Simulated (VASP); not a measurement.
Input of a VASP 6.6.1 run:

The input INCAR:

```
  PREC = Accurate
  ENCUT = 520
  EDIFF = 1E-6
  ISMEAR = 0
  SIGMA = 0.01
  LREAL = Auto
  LASPH = T
  NELM = 150
  ALGO = Normal
  ISIF = 2
  LWAVE = F
  LCHARG = F
  ISPIN = 2
  MAGMOM = 0 0 0 0 0 0 0 0 0 0 0 0 0 0 0 0 0 0 0 0 0 0 0 0 0 0 0 0 0 0 0 0 0 0 0 0 0 0 0 0.09 0 0 0.01 0.01 0 0 0 0 0 0 0 0.02 0 0.01 0.13 0.09 0 0 0.01 0.01 0 0 0 0 0 0 0 0 0 0 0 0.07
  LORBIT = 11
  NUPDOWN = 1.0
  GGA = PE
  NBANDS = 195
  NELECT = 299.0
```

File KPOINTS:

```
Automatic mesh
0
Gamma
  1 1 1
  0.25 0.25 0.25
```

The input POSCAR:

```
Al35InN36
1.0
    9.3892708692      0.0000000883      0.0000000000
   -4.6946355111      8.1313470516      0.0000000000
    0.0000000000      0.0000000000     10.0348065900
Al N In
35 36 1
Direct
    0.2215822120      0.1107662317      0.2499733281
    0.1079556386      0.2204302756      0.4988346245
    0.2226032717      0.1117927121      0.7489596807
    0.1089612019      0.2195521082      0.9994451042
    0.2178316503      0.4420141971      0.2411298342
    0.1114265633      0.5551588022      0.4994541728
    0.2194031911      0.4432381486      0.7563383666
    0.1089568021      0.5564438930      0.9997132991
    0.2218074912      0.7782263555      0.2492493867
    0.1110284680      0.8890507835      0.4991209046
    0.2223492239      0.7775556683      0.7485145542
    0.1108462320      0.8889061824      0.9992075437
    0.5548582614      0.1104389987      0.2520776928
    0.4448879149      0.2228143958      0.4995315318
    0.5556883082      0.1116388679      0.7494177686
    0.4439232246      0.2199650687      1.0020183931
    0.5554724814      0.4443791327      0.2462195664
    0.5581168257      0.4415683533      0.7585464153
    0.4445025429      0.5552861158      0.9920678665
    0.5580641191      0.7823710515      0.2408226503
    0.4449709402      0.8887215486      0.4995170141
    0.5563761752      0.7800666425      0.7559706794
    0.4435058555      0.8909315841      0.9994613989
    0.8888308625      0.1108275548      0.2513657332
    0.7772469626      0.2226711721      0.4989464476
    0.8884188289      0.1113834303      0.7485185865
    0.7776823730      0.2223293005      1.0002126525
    0.8893430823      0.4449595576      0.2520432417
    0.7770648754      0.5550348869      0.4994266691
    0.8883364984      0.4443488824      0.7493685154
    0.7799722782      0.5559056690      1.0020171126
    0.8891571310      0.7783145519      0.2498759319
    0.7797214236      0.8921915238      0.4987256459
    0.8881470768      0.7771840379      0.7488656822
    0.7803318466      0.8907735314      0.9992082332
    0.2214141283      0.1112364725      0.4407859553
    0.1092450272      0.2175120069      0.1870960234
    0.2221807533      0.1109971605      0.9391512721
    0.1112245920      0.2227423776      0.6906655968
    0.1903374986      0.4264802258      0.4245489743
    0.1092966889      0.5578887883      0.1877928040
    0.2155985756      0.4416307393      0.9462536550
    0.1101892973      0.5545150287      0.6915161696
    0.2213542046      0.7788728242      0.4395242999
    0.1110038549      0.8888706737      0.1896707169
    0.2215659137      0.7784370610      0.9385958199
    0.1110917509      0.8888871604      0.6896467114
    0.5539962807      0.1120326343      0.4419494472
    0.4429105941      0.2197066287      0.1906427529
    0.5559058462      0.1121738647      0.9396620425
    0.4449824803      0.2227935570      0.6908689747
    0.5626461396      0.4372072671      0.4335880082
    0.4440650148      0.5559574579      0.1868193523
    0.5589609697      0.4410019506      0.9479456635
    0.4459868970      0.5530852275      0.7332680944
    0.5740737845      0.8106869865      0.4239503248
    0.4419695715      0.8906450919      0.1874789341
    0.5582249677      0.7841523247      0.9460066026
    0.4454634579      0.8898686645      0.6916257096
    0.8886043109      0.1117740541      0.4415762506
    0.7776648668      0.2220993256      0.1910332553
    0.8882020738      0.1116227468      0.9383652619
    0.7776497632      0.2222961369      0.6899590842
    0.8880286842      0.4459412791      0.4419230897
    0.7801462281      0.5568763605      0.1907465807
    0.8879113028      0.4440533959      0.9396025691
    0.7769361546      0.5548091057      0.6907520302
    0.8888659354      0.7785912117      0.4407145348
    0.7825388945      0.8906437116      0.1868466844
    0.8888230040      0.7774918770      0.9390376989
    0.7771926871      0.8886232794      0.6905741868
    0.4377531609      0.5632421049      0.5065108546
```

Potentials or basis: VASP PAW PBE potentials, release 64 (Al, N, In_d).

The run is started by

```bash
$ cat potpaw_PBE.64/Al/POTCAR potpaw_PBE.64/N/POTCAR potpaw_PBE.64/In_d/POTCAR > POTCAR
$ mpirun -np 1 vasp_std > vasp.out
```

Question: What does it give for the largest force?

Answer: 0.071 eV/Å.

Forces in eV/Å, atoms in the order of the input:
```
Al   0.015 -0.017 -0.002
Al  -0.040  0.015  0.006
Al   0.023 -0.023  0.007
Al  -0.020  0.001 -0.003
Al   0.021 -0.022  0.006
Al  -0.026  0.007 -0.001
Al   0.029 -0.004 -0.016
Al  -0.019  0.021 -0.002
Al   0.032 -0.020  0.004
Al  -0.018  0.007  0.004
Al   0.029 -0.008 -0.003
Al  -0.025  0.026 -0.002
Al   0.025 -0.013 -0.002
Al  -0.019  0.010  0.001
Al   0.012 -0.016  0.002
Al  -0.031  0.015 -0.005
Al   0.024 -0.017 -0.012
Al   0.031 -0.016  0.001
Al  -0.013  0.013  0.001
Al   0.026 -0.014  0.001
Al  -0.011  0.006  0.000
Al   0.021 -0.028 -0.012
Al  -0.024  0.023  0.001
Al   0.031 -0.004  0.006
Al  -0.026  0.023 -0.002
Al   0.026 -0.014  0.008
Al  -0.021 -0.002  0.000
Al   0.032 -0.019  0.013
Al  -0.007  0.014  0.000
Al   0.025 -0.014 -0.010
Al  -0.036  0.014  0.001
Al   0.025 -0.010  0.010
Al  -0.030  0.029  0.006
Al   0.020 -0.003 -0.001
Al  -0.022  0.021  0.000
N    0.036 -0.030 -0.001
N   -0.039  0.025  0.005
N    0.047 -0.020  0.002
N   -0.027  0.021 -0.035
N    0.014  0.032 -0.005
N   -0.044  0.023 -0.011
N    0.044 -0.019 -0.007
N   -0.044  0.027  0.017
N    0.027 -0.025 -0.011
N   -0.032  0.021  0.008
N    0.038 -0.041  0.007
N   -0.037  0.014 -0.006
N    0.042 -0.007 -0.011
N   -0.034  0.033  0.012
N    0.037 -0.027 -0.005
N   -0.028  0.027  0.002
N    0.058 -0.036  0.019
N   -0.049  0.028  0.004
N    0.047 -0.031  0.020
N   -0.011  0.025  0.001
N   -0.023 -0.021 -0.006
N   -0.041  0.025  0.000
N    0.041 -0.035 -0.008
N   -0.047  0.015  0.009
N    0.048 -0.042 -0.009
N   -0.027  0.026  0.000
N    0.025 -0.012  0.005
N   -0.041  0.027  0.001
N    0.028 -0.027 -0.008
N   -0.046  0.022 -0.012
N    0.030 -0.013  0.006
N   -0.030  0.013  0.014
N    0.034 -0.016 -0.002
N   -0.042  0.018  0.000
N    0.046 -0.023  0.004
N   -0.036  0.007 -0.027
In  -0.027  0.014  0.018
```

Caveat: the k points lie up to 0.39 Å⁻¹ apart; the cell carries a net charge on a neutralising background, which shifts energy and pressure; the total moment is fixed, so each spin has its own Fermi level and the state may be an excited one.

The PBE single point behind this (72 atoms in its input) needed 56 min on one MPI rank of Intel Xeon Platinum 8488C (Sapphire Rapids). The host was shared, so the time is rough.
